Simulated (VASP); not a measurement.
Set up this calculation in VASP 6.6.1, as the native input.

| Item | Value |
| --- | --- |
| Task | single point |
| Functional | PBEsol |
| Dispersion | D3(BJ) |
| Potentials or basis | VASP PAW PBE potentials, release 64 (Se, In_d) |
| Cutoff | 400 eV |
| k mesh | 15 × 15 × 1 |
| Occupations | gaussian, width 0.04 eV |
| Spin | no spin polarisation |
| Dipole correction | yes |
| Further INCAR settings | ALGO = Normal; EDIFF = 1e-06; NBANDS = 27; NELMDL = -8 |

The structure of InSe lies in POSCAR:

```
InSe
1.0
    3.9499756541      0.0000000000      0.0000000000
   -1.9749878270      3.4207792608      0.0000000000
    0.0000000000      0.0000000000     28.1577791812
Se In
2 2
Direct
    0.6666666667      0.0000000000      0.5519232373
    0.6666666667      0.0000000000      0.7439542028
    0.3333333333      0.3333333333      0.5999545555
    0.3333333333      0.3333333333      0.6977521188
```

These files were run (other wordings do the same):

INCAR

```
PREC     = Accurate       # precision mode
ENCUT    = 400            # plane-wave cutoff, eV
EDIFF    = 1E-6           # SCF threshold, eV
ISMEAR   = 0              # smearing method
SIGMA    = 0.04           # smearing width, eV
LREAL    = False          # projectors in reciprocal space
LASPH    = True           # aspherical terms in the spheres
NELM     = 120            # most SCF steps
ALGO     = Normal         # electronic algorithm
ISIF     = 2              # what is computed and relaxed
LWAVE    = False          # write WAVECAR
LCHARG   = True           # write CHGCAR
LDIPOL   = True         
IDIPOL   = 3            
DIPOL    = 0.5 0.5 0.648
GGA      = PS             # functional
IVDW     = 12             # dispersion correction
LELF     = True           # ELF
LVHAR    = True         
LVACPOTAV= True         
NBANDS   = 27             # bands
GGA_COMPAT= False        
NELMDL   = -8
```

KPOINTS

```
regular mesh
0
Gamma
  15 15 1
```

Potentials or basis: VASP PAW PBE potentials, release 64 (Se, In_d).

The run is started by

```sh
$ cat potpaw_PBE.64/Se/POTCAR potpaw_PBE.64/In_d/POTCAR > POTCAR
$ mpirun -np 1 vasp_std > vasp.out
```

Results of the run:

- Largest force: 0.350 eV/Å
- Band gap on the k mesh: 1.88 eV (least direct gap 1.95 eV)
- Dispersion energy per atom: -0.208 eV
- Ionisation potential of the upper face: 6.06 eV

Caveat: the PAW data sets were made with another functional, which shifts forces and pressure a little; spin-orbit coupling is left out, which moves the levels of the heavy elements.

Wall time 6.6 min on 1 thread of Intel(R) Xeon(R) Processor (Emerald Rapids), on a shared host, peak memory 0.48 GiB.
